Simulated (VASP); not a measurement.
The system is Ni.

```xyz
1
Lattice="0.0000 1.7672 1.7672 1.7672 0.0000 1.7672 1.7672 1.7672 0.0000" Properties=species:S:1:pos:R:3 pbc="T T T"
Ni    0.0000    0.0000    0.0000
```

Base run:

```yaml
Program: VASP 6.6.1
Functional: PBE
Potentials_or_basis: VASP PAW PBE potentials, release 64 (Ni)
Cutoff: 600 eV
k_mesh: 13 × 13 × 13
Occupations: fermi-dirac, width 0.1 eV
Spin: collinear spin, ferromagnetic start
Starting_moments: "[1.19] μB"
Fixed_moment: 1.19 μB
```

Its results: pressure 3.4 GPa; site moments Ni +1.17 μB.

Problem. The run is repeated on the same cell with these changes: fixed moment from 1.19 μB to 0.48 μB; moments at the start from [1.19] to [0.48]. What comes out?

Solution. Pressure -2.7 GPa; site moments Ni +0.49 μB.

Caveats: the total moment is fixed, so each spin has its own Fermi level and the state may be an excited one; the cell stands under pressure (at least some runs).

Cost: of two timed runs behind this (PBE single point), the shorter took 23 s of wall time and the longer 29 s, on one MPI rank of Intel Xeon 8481C. Launch command: `mpirun -np 1 vasp_std > vasp.out`. The hosts were shared with other jobs, which can slow a run.
